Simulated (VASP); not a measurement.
# BP2 (I4_1/amd) in VASP: a series of runs

The runs below take BP2 through single point, relaxation of cell and atoms, with PBE.

Program: VASP 6.6.1. These are calculated values, not measurements. Logs are shortened: lines on timing, memory, paths and dates and some standing lists are left out, and cuts for length are marked.

### Step 1. The cell of the first run

It takes space group I4_1/amd (No. 141, tetragonal). Conventional cell: a = 6.211 Å, b = 6.211 Å, c = 3.779 Å, α = 90.00°, β = 90.00°, γ = 90.00°. Within 2.9 Å of B (site symmetry -4m2) lie 8 P at 2.10 to 2.83 Å. Within 2.9 Å of P (site symmetry 2/m) lie 4 B at 2.10 to 2.83 Å and 4 P at 2.39 Å.

The cell was generated, and may not be a known phase.

### Step 2. Single point, PBE

INCAR

```
SYSTEM = BP2
PREC     = Accurate       ! precision mode
ENCUT    = 520            ! plane-wave cutoff, eV
EDIFF    = 1E-6           ! SCF threshold, eV
ISMEAR   = 0              ! smearing method
SIGMA    = 0.1            ! smearing width, eV
LREAL    = .FALSE.        ! projectors in reciprocal space
LASPH    = .TRUE.         ! aspherical terms in the spheres
NELM     = 60             ! most SCF steps
ALGO     = Normal         ! electronic algorithm
ISIF     = 2              ! what is computed and relaxed
LWAVE    = .FALSE.        ! write WAVECAR
LCHARG   = .FALSE.        ! write CHGCAR
GGA      = PE             ! functional
NBANDS   = 22             ! bands
```

KPOINTS

```
Automatic mesh
0
G
  12 12 12
  0 0 0
```

POSCAR

```
BP2
1.0
   -3.1057446821      3.1057446821      1.8894972982
    3.1057446821     -3.1057446821      1.8894972982
    3.1057446821      3.1057446821     -1.8894972982
B P
2 4
Direct
    0.0000000000      0.0000000000      0.0000000000
    0.7500000000      0.2500000000      0.5000000000
    0.3750000000      0.6250000000      0.7500000000
    0.3750000000      0.1250000000      0.7500000000
    0.3750000000      0.6250000000      0.2500000000
    0.8750000000      0.6250000000      0.2500000000
```

Potentials or basis: VASP PAW PBE potentials, release 64 (B, P).

The run is started by

```sh
$ cat potpaw_PBE.64/B/POTCAR potpaw_PBE.64/P/POTCAR > POTCAR
$ mpirun -np 1 vasp_std > vasp.out
```

OUTCAR:

```text
SYSTEM = BP2
   PREC = Accurate
   ENCUT = 520
   EDIFF = 1E-6
   ISMEAR = 0
   LREAL = .FALSE.
   LASPH = .TRUE.
   NELM = 60
   ISIF = 2
   GGA = PE

 ion  position               nearest neighbor table
   1  0.000  0.000  0.000-   5 2.10   3 2.10   6 2.10   4 2.10
   2  0.750  0.250  0.500-   3 2.10   5 2.10   6 2.10   4 2.10
   3  0.375  0.625  0.750-   1 2.10   2 2.10   5 2.39   5 2.39   4 2.39   4 2.39
   4  0.375  0.125  0.750-   1 2.10   2 2.10   3 2.39   6 2.39   3 2.39   6 2.39
   5  0.375  0.625  0.250-   2 2.10   1 2.10   6 2.39   3 2.39   3 2.39   6 2.39
   6  0.875  0.625  0.250-   1 2.10   2 2.10   4 2.39   5 2.39   5 2.39   4 2.39

  LATTYP: Found a body centered tetragonal cell.
 ALAT       =     6.2114893642
 C/A-ratio  =     0.6083878398

  Lattice vectors:

 A1 = (  -3.1057446821,   3.1057446821,   1.8894972982)
 A2 = (   3.1057446821,  -3.1057446821,   1.8894972982)
 A3 = (   3.1057446821,   3.1057446821,  -1.8894972982)

Analysis of symmetry for initial positions (statically):
=====================================================================
 Subroutine PRICEL returns:
 Original cell was already a primitive cell.

 Routine SETGRP: Setting up the symmetry group for a
 body centered tetragonal supercell.

 Subroutine GETGRP returns: Found 16 space group operations
 (whereof  8 operations were pure point group operations)
 out of a pool of 16 trial point group operations.

The static configuration has the point symmetry D_2d.
 The point group associated with its full space group is D_4h.

Analysis of symmetry for dynamics (positions and initial velocities):
=====================================================================
 Subroutine PRICEL returns:
 Original cell was already a primitive cell.

 Routine SETGRP: Setting up the symmetry group for a
 body centered tetragonal supercell.

 Subroutine GETGRP returns: Found 16 space group operations
 (whereof  8 operations were pure point group operations)
 out of a pool of 16 trial point group operations.

The dynamic configuration has the point symmetry D_2d.
 The point group associated with its full space group is D_4h.

 Subroutine INISYM returns: Found 16 space group operations
 (whereof  8 operations are pure point group operations),
 and found     1 'primitive' translations

----------------------------------------------------------------------------------------

                                     Primitive cell

  volume of cell :      72.9017
[... 100 lines left out ...]
   NSW    =      0    number of steps for IOM
   IBRION =     -1    ionic relax: 0-MD 1-quasi-New 2-CG
   NFREE  =      0    steps in history (QN), initial steepest desc. (CG)
   ISIF   =      2    stress and relaxation
   ISYM   =      2    0-nonsym 1-usesym 2-fastsym
   POTIM  = 0.5000    time-step for ionic-motion
   TEBEG  =    0.0;   TEEND  =   0.0 temperature during run
   PSTRESS=    0.0 pullay stress
   NELECT =      26.0000    total number of electrons
   NUPDOWN=      -1.0000    fix difference up-down
   EMIN   =  10.00;   EMAX   =-10.00  energy-range for DOS
   EFERMI =   0.00;   METHOD = LEGACY
   ISMEAR =     0;   SIGMA  =   0.10  broadening in eV -4-tet -1-fermi 0-gaus
   EFERMI_NEDOS =   21; number of points for ismear=-14 and -15
   IALGO  =     38    algorithm
   IMIX   =      4    mixing-type and parameters
     AMIX     =   0.40;   BMIX     =  1.00
     AMIX_MAG =   1.60;   BMIX_MAG =  1.00
  volume/ion in A,a.u.               =      12.15        81.99
  Fermi-wavevector in a.u.,A,eV,Ry     =   1.160967  2.193910 18.338549  1.347845
  Thomas-Fermi vector in A             =   2.297544
   LORBIT       =      0    0 simple, 1 ext, 2 COOP (PROOUT), +10 PAW based schemes
   GGA     = PE    functional components
   LHFCALC =     F    Hartree Fock is set to
   AEXX    =    0.0000 exact exchange contribution
   IVDW    =     0    specifies the selected vdW correction
   LEPSILON=     F    determine dielectric tensor
   LRPA    =     F    only Hartree local field effects (RPA)
 non-spin polarized calculation
 Gauss-broadening in eV      SIGMA  =   0.10
  energy-cutoff  :      520.00
  volume of cell :       72.90
 maximum number of plane-waves:      2003
   NGX = 17   NGY = 17   NGZ = 17

 number of electron      26.0000002 magnetization

 Free energy of the ion-electron system (eV)
  ---------------------------------------------------
  ext. energy  EPLUGINS =         0.00000000
  ---------------------------------------------------
  free energy    TOTEN  =       -31.89650471 eV

  energy without entropy =      -31.88824477  energy(sigma->0) =      -31.89237474

 E-fermi :   9.1837     XC(G=0): -11.3702

 val. band max:        9.1767249073   @ k =  -0.3333   0.3333   0.3333
 cond. band min:       9.1899470242   @ k =  -0.4167  -0.4167   0.0833
 fundamental gap:      0.0132221169
 Fermi energy:         9.1836937949

 k-point     1 :       0.0000    0.0000    0.0000
  band No.  band energies     occupation
      1      -7.6141      2.00000
      2      -1.6106      2.00000
      3      -1.6106      2.00000
      4      -1.0927      2.00000
      5       1.9864      2.00000
      6       2.8828      2.00000
[... 589 lines left out ...]
     21      15.3859      0.00000
     22      16.0877      0.00000

 [... further k-points ...]

------------------------ aborting loop because EDIFF is reached ----------------------------------------

  FORCE on cell =-STRESS in cart. coord.  units (eV):
  Direction    XX          YY          ZZ          XY          YZ          ZX
  --------------------------------------------------------------------------------------
  -------------------------------------------------------------------------------------
  Total       -0.1442421     -0.1442421     -0.1103565      0.0000000      0.0000000      0.0000000
  in kB       -3.1700417     -3.1700417     -2.4253302      0.0000000      0.0000000      0.0000000
  external PRESSURE =      -2.9218045 kB  Pullay stress =       0.0000000 kB

 VOLUME and BASIS-vectors are now :
 -----------------------------------------------------------------------------
  energy-cutoff  :      520.00
  volume of cell :       72.90
      direct lattice vectors                 reciprocal lattice vectors
    -3.105744682  3.105744682  1.889497298     0.000000000  0.160991985  0.264620648
     3.105744682 -3.105744682  1.889497298     0.160991985  0.000000000  0.264620648
     3.105744682  3.105744682 -1.889497298     0.160991985  0.160991985  0.000000000

 POSITION                                       TOTAL-FORCE (eV/Angst)
 -----------------------------------------------------------------------------------
      0.00000      0.00000      0.00000         0.000000     -0.000000      0.000000
     -0.00000      3.10574      0.94475        -0.000000      0.000000     -0.000000
      3.10574      1.55287      0.47237        -0.000000      0.000000      0.000000
      1.55287      3.10574     -0.47237        -0.000000      0.000000      0.000000
      1.55287      0.00000      1.41712        -0.000000      0.000000      0.000000
     -0.00000      1.55287      2.36187        -0.000000      0.000000      0.000000
 -----------------------------------------------------------------------------------
    total drift:                               -0.000000      0.000000      0.000000

  FREE ENERGIE OF THE ION-ELECTRON SYSTEM (eV)
  ---------------------------------------------------
  free  energy   TOTEN  =       -31.8965047087 eV

  energy  without entropy=      -31.8882447719  energy(sigma->0) =      -31.89237474
```

OSZICAR:

```text
N       E                     dE             d eps       ncg     rms          rms(c)
DAV:   1     0.669719098437E+02    0.66972E+02   -0.11764E+04  7172   0.106E+03
DAV:   2    -0.276731663979E+02   -0.94645E+02   -0.90590E+02  9222   0.174E+02
DAV:   3    -0.322423406857E+02   -0.45692E+01   -0.44988E+01  9604   0.346E+01
DAV:   4    -0.322925584759E+02   -0.50218E-01   -0.50124E-01  9036   0.407E+00
DAV:   5    -0.322932491403E+02   -0.69066E-03   -0.69045E-03  9488   0.437E-01    0.111E+01
DAV:   6    -0.319170687401E+02    0.37618E+00   -0.10594E+00  8876   0.443E+00    0.655E+00
DAV:   7    -0.318972045051E+02    0.19864E-01   -0.16473E-01  9678   0.204E+00    0.206E+00
DAV:   8    -0.318961785660E+02    0.10259E-02   -0.17650E-02  8936   0.664E-01    0.230E-01
DAV:   9    -0.318964747060E+02   -0.29614E-03   -0.15358E-03  8918   0.204E-01    0.106E-01
DAV:  10    -0.318965041943E+02   -0.29488E-04   -0.19024E-04  8834   0.797E-02    0.169E-02
DAV:  11    -0.318965054322E+02   -0.12378E-05   -0.24518E-05  9090   0.272E-02    0.544E-03
DAV:  12    -0.318965047087E+02    0.72353E-06   -0.36955E-06  8432   0.997E-03
   1 F= -.31896505E+02 E0= -.31892375E+02  d E =-.825994E-02
```

It took 7.6 min on 1 thread of AMD EPYC, shared host; peak memory 0.3 GiB.

Results:

```
Free energy            : -31.8965 eV
Pressure               : -0.3 GPa
Band gap on the k mesh : zero (bands 13 and 14 overlap by 2.28 eV)
```

Levels at points of the mesh, in eV from the Fermi level:
```csv
k point,band 9,band 10,band 11,band 12,band 13,band 14,band 15,band 16,band 17,band 18
"(0.00, 0.00, 0.00)",-4.59,-4.38,-3.26,-3.26,-2.72,-0.30,-0.30,0.18,1.52,6.86
"(0.50, 0.00, 0.00)",-3.93,-3.32,-2.55,-1.55,-1.37,0.79,1.47,2.10,3.93,5.11
"(0.50, 0.50, 0.00)",-4.87,-4.87,-1.40,-1.40,0.13,0.13,0.95,0.95,3.34,3.34
"(0.50, 0.50, 0.50)",-1.75,-1.75,-1.34,-1.34,-1.15,-1.15,1.26,1.26,1.84,1.84
```

### Step 3. Single point, PBE

INCAR

```
  ALGO = Normal
  EDIFF = 1E-6
  ENCUT = 520
  GGA = PE
  ISIF = 2
  ISMEAR = 0
  LASPH = T
  LCHARG = F
  LREAL = F
  LWAVE = F
  NBANDS = 38
  NELM = 60
  PREC = Accurate
  SIGMA = 0.2
```

KPOINTS

```
k-points
0
Gamma
  6 6 6
```

POSCAR

```
BP2
1.0
   -3.1057446821     -3.1057446821      1.8894972982
   -3.1057446821      3.1057446821     -1.8894972982
    3.1057446821     -3.1057446821     -5.6684918946
B P
4 8
Direct
    1.0000000000      1.0000000000      1.0000000000
    1.0000000000      0.5000000000      0.5000000000
    0.5000000000      0.1250000000      0.6250000000
    0.5000000000      0.6250000000      0.1250000000
    0.2500000000      0.5625000000      0.8125000000
    0.2500000000      0.0625000000      0.3125000000
    0.2500000000      0.0625000000      0.8125000000
    0.2500000000      0.5625000000      0.3125000000
    0.7500000000      0.5625000000      0.8125000000
    0.7500000000      0.0625000000      0.3125000000
    0.7500000000      0.8125000000      0.5625000000
    0.7500000000      0.3125000000      0.0625000000
```

Potentials or basis: VASP PAW PBE potentials, release 64 (B, P).

The run is started by

```sh
$ cat potpaw_PBE.64/B/POTCAR potpaw_PBE.64/P/POTCAR > POTCAR
$ mpirun -np 1 vasp_std > vasp.out
```

Run time: 13 min. Hardware: 1 thread of AMD EPYC, shared host; peak memory 0.38 GiB.

It converged, with:

```
Free energy            : -63.8468 eV
Pressure               : -0.2 GPa
Largest force          : 0.023 eV/Å
Band gap on the k mesh : zero (bands 26 and 27 overlap by 1.94 eV)
```

Forces in eV/Å, atoms in the order of the input:
```
B    0.000  0.023  0.002
B    0.000  0.023  0.002
B    0.000 -0.023 -0.002
B    0.000 -0.023 -0.002
P    0.000  0.000  0.000
P    0.000  0.000  0.000
P    0.000  0.000  0.000
P    0.000  0.000  0.000
P    0.000  0.000  0.000
P    0.000  0.000  0.000
P    0.000  0.000  0.000
P    0.000  0.000  0.000
```

Stress tensor (GPa, compression positive):
```
-0.62  0.00  0.00
 0.00 -0.47  0.13
 0.00  0.13  0.36
```

Levels at points of the mesh, in eV from the Fermi level:
```
           k point  band 22  band 23  band 24  band 25  band 26  band 27  band 28  band 29  band 30  band 31
(0.00, 0.00, 0.00)    -3.26    -2.73    -2.56    -1.56    -1.37    -0.31    -0.31     0.18     0.78     1.47
(0.50, 0.00, 0.00)    -1.56    -1.41    -1.41    -1.38     0.12     0.12     0.78     0.94     0.95     1.46
(0.00, 0.50, 0.00)    -3.05    -1.35    -1.35    -0.78    -0.78     0.31     0.31     1.12     1.12     2.03
(0.50, 0.50, 0.00)    -2.09    -1.64    -1.64    -0.62    -0.62    -0.53    -0.53     1.54     1.54     1.82
(0.00, 0.00, 0.50)    -3.43    -1.73    -1.73     0.07     0.07     1.46     1.46     1.53     1.53     2.03
(0.50, 0.50, 0.50)    -1.56    -1.38    -1.35    -1.34    -1.16    -1.16     0.78     1.25     1.25     1.47
```

### Step 4. Relaxation of cell and atoms, PBE

INCAR

```
  ALGO = Normal
  EDIFF = 1E-6
  EDIFFG = -0.01
  ENCUT = 600
  GGA = PE
  IBRION = 2
  ISIF = 3
  ISMEAR = 0
  LASPH = T
  LCHARG = F
  LREAL = F
  LWAVE = F
  NELM = 60
  NSW = 100
  PREC = Accurate
  SIGMA = 0.1
```

KPOINTS

```
k-points
0
Gamma
  12 12 12
```

POSCAR

```
BP2
1.0
   -3.0815455428      3.0815455428      1.9180478657
    3.0815455428     -3.0815455428      1.9180478657
    3.0815455428      3.0815455428     -1.9180478657
B P
2 4
Direct
    0.0000000000      0.0000000000      0.0000000000
    0.7500000000      0.2500000000      0.5000000000
    0.3750000000      0.6250000000      0.7500000000
    0.3750000000      0.1250000000      0.7500000000
    0.3750000000      0.6250000000      0.2500000000
    0.8750000000      0.6250000000      0.2500000000
```

The run is started by

```sh
$ cat potpaw_PBE.64/B/POTCAR potpaw_PBE.64/P/POTCAR > POTCAR
$ mpirun -np 1 vasp_std > vasp.out
```

Wall time 32 min (1 thread of AMD EPYC, shared host); peak memory 0.35 GiB.

Results (log left out):

| Item | Value |
| --- | --- |
| Free energy | -31.8987 eV |
| Relaxed volume | 12.12 Å³/atom |
| Relaxed cell | a = 4.778 Å, b = 4.778 Å, c = 4.778 Å, α = 98.99°, β = 98.99°, γ = 133.43° |
| Space group after relaxing (to 0.1 Å) | I4_1/amd (No. 141) |
| Energy gained by relaxing | 1.3 meV/atom |
| Ionic steps | 7 |
| Pressure after relaxing | 0.0 GPa |
| Band gap on the k mesh | zero (bands 13 and 14 overlap by 2.28 eV) |

Step by step:
```csv
step,energy change (eV),largest force (eV/Å),pressure (GPa),volume (Å³)
1,0.0000,0.0000,0.01,72.85
2,-0.0046,0.0000,-0.08,72.86
3,-0.0075,0.0000,-0.22,72.86
4,-0.0076,0.0000,-0.20,72.86
5,-0.0076,0.0000,-0.21,72.86
6,-0.0076,0.0000,0.19,72.64
7,-0.0077,0.0000,0.00,72.74
```

Final structure:
```
CELL_PARAMETERS angstrom
-3.10323 3.10323 1.88849
3.10323 -3.10323 1.88849
3.10323 3.10323 -1.88849
ATOMIC_POSITIONS crystal
B 0.00000 0.00000 0.00000
B 0.75000 0.25000 0.50000
P 0.37500 0.62500 0.75000
P 0.37500 0.12500 0.75000
P 0.37500 0.62500 0.25000
P 0.87500 0.62500 0.25000
```

Levels at points of the mesh, in eV from the Fermi level:
| k point | band 9 | band 10 | band 11 | band 12 | band 13 | band 14 | band 15 | band 16 | band 17 |
| --- | --- | --- | --- | --- | --- | --- | --- | --- | --- |
| (0.00, 0.00, 0.00) | -4.60 | -4.39 | -3.26 | -3.26 | -2.72 | -0.31 | -0.31 | 0.19 | 1.51 |
| (0.50, 0.00, 0.00) | -3.93 | -3.33 | -2.56 | -1.56 | -1.37 | 0.79 | 1.48 | 2.10 | 3.94 |
| (0.50, 0.50, 0.00) | -4.88 | -4.88 | -1.40 | -1.40 | 0.13 | 0.13 | 0.96 | 0.96 | 3.35 |
| (0.50, 0.50, 0.50) | -1.75 | -1.75 | -1.34 | -1.34 | -1.16 | -1.16 | 1.26 | 1.26 | 1.85 |

### Step 5. Overview

```tsv
task	cell	k mesh	cutoff (eV)	smearing	gap on the mesh (eV)	pressure (GPa)
single point	a = 4.781 Å, angles 99.0, 99.0, 133.4°, 6 atoms, atomic positions A	12 × 12 × 12	520	gaussian 0.1 eV	none	-0.3
single point	a = 4.781, b = 4.781, c = 7.171 Å, angles 104.5, 108.2, 99.0°, 12 atoms, atomic positions B	6 × 6 × 6	520	gaussian 0.2 eV	none	-0.2
relaxation of cell and atoms	relaxed from a = 4.761 Å, angles 99.3, 99.3, 132.5°, 6 atoms, atomic positions A	12 × 12 × 12	600	gaussian 0.1 eV	none	0.0
```

Alike in all rows: level PBE; potentials or basis VASP PAW PBE potentials, release 64 (B, P); no spin polarisation.

Absolute energies hang on the potentials; compare differences alone.

The gap in the log of VASP goes by the Fermi energy; the results here count the filled bands.